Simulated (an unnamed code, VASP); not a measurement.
One calculation of BAs, two programs

File INCAR:

```
SYSTEM = BAs
PREC     = Accurate       ! precision mode
ENCUT    = 500            ! plane-wave cutoff, eV
EDIFF    = 1E-7           ! SCF threshold, eV
ISMEAR   = 0              ! smearing method
SIGMA    = 0.2            ! smearing width, eV
LREAL    = .FALSE.        ! projectors in reciprocal space
LASPH    = .TRUE.         ! aspherical terms in the spheres
NELM     = 120            ! most SCF steps
ALGO     = Normal         ! electronic algorithm
ISIF     = 3              ! what is computed and relaxed
LWAVE    = .FALSE.        ! write WAVECAR
LCHARG   = .FALSE.        ! write CHGCAR
GGA      = PE             ! functional
IBRION   = 2              ! ionic algorithm
NSW      = 36             ! ionic steps
EDIFFG   = -0.08          ! ionic threshold
GGA_COMPAT= .FALSE.      
NELMIN   = 4
```

Contents of KPOINTS:

```
regular mesh
0
G
  6 6 6
  0 0 0
```

Contents of POSCAR:

```
BAs
1.0
    3.1738071300      0.0000000000      0.0000000000
    0.0000000000      3.1738071300      0.0000000000
    0.0000000000      0.0000000000      3.1738071300
B As
1 1
Direct
    0.5000000000      0.5000000000      0.5000000000
    0.0000000000      0.0000000000      0.0000000000
```

Input for the unnamed code:

```yaml
crystal:
  lattice:
    - [3.17380713, 0.0, 0.0]
    - [0.0, 3.17380713, 0.0]
    - [0.0, 0.0, 3.17380713]
  atoms:
    - { symbol: B, position: [0.5, 0.5, 0.5] }
    - { symbol: As, position: [0.0, 0.0, 0.0] }
basis:
  ecutwfc: 420
kpoints:
  mp_grid: { grid: [6, 6, 6] }
hamiltonian:
  xc: pbe
scf:
  occupations: { method: gaussian, width: 0.2 }
  lower_state_search: "off"
output:
  forces: true
  stress: true
  eigenvalues: true
relax:
  adjacent_minimum: "off"
  f_tol: 0.08
  max_steps: 16
  cell: { stress_tol: 0.8 }
```

Change from the starting cell: species swapped into the HfRh type (Pm-3m, No. 221).

Alike in both runs: task relaxation of cell and atoms; functional PBE; k mesh 6 × 6 × 6; occupations gaussian, width 0.2 eV; no spin polarisation.

|  | VASP | unnamed code |
| --- | --- | --- |
| version | VASP 6.6.1 | unnamed code |
| potentials or method | VASP PAW PBE potentials, release 64 (B, As), cutoff 500 eV | scalar-relativistic, plane waves, PAW |
| valence electrons in the cell | 8 | 18 |

VASP gave:

* gap on the k mesh at the Fermi level, each at its own relaxed structure (eV): none
* relaxed volume (Å³/atom): 12.79
* relaxed cell length with the largest relative difference (Å): 2.947

Task: What did the unnamed code give for the same quantities?

Result: gap on the k mesh at the Fermi level, each at its own relaxed structure (eV): none; relaxed volume (Å³/atom): 12.84; relaxed cell length with the largest relative difference (Å): 2.951.

A gap of «none» marks a metal or a gap that the smearing closes. VASP's potentials hold 8 valence electrons a cell and the unnamed code's 18, so a difference there can come from the potentials and not from the codes.

Noted on VASP's run: the volume moved by over 15 %; too few bands were computed for a metal, which touches its energy and stress.

How long it took:

|  | unnamed code | VASP |
| --- | --- | --- |
| wall time | 2.4 s | not given |
| run on | 1 thread | 1 core |
| processor | AMD EPYC 9R45 (Zen 5) | Intel Xeon 6975P-C (Granite Rapids) |
| launch command | `dft run input.yaml --threads 1 --pin off --max-ram 2560MiB --backend cpu --events-out ev --progress --plain --runs-dir out` | `mpirun -np 1 vasp_std > vasp.out` |

Each run was timed once on a shared host, so it is rough. The unnamed code's time covers its whole relaxation, of 5 steps. The unnamed code was a development build. These times show the scale of the cost.
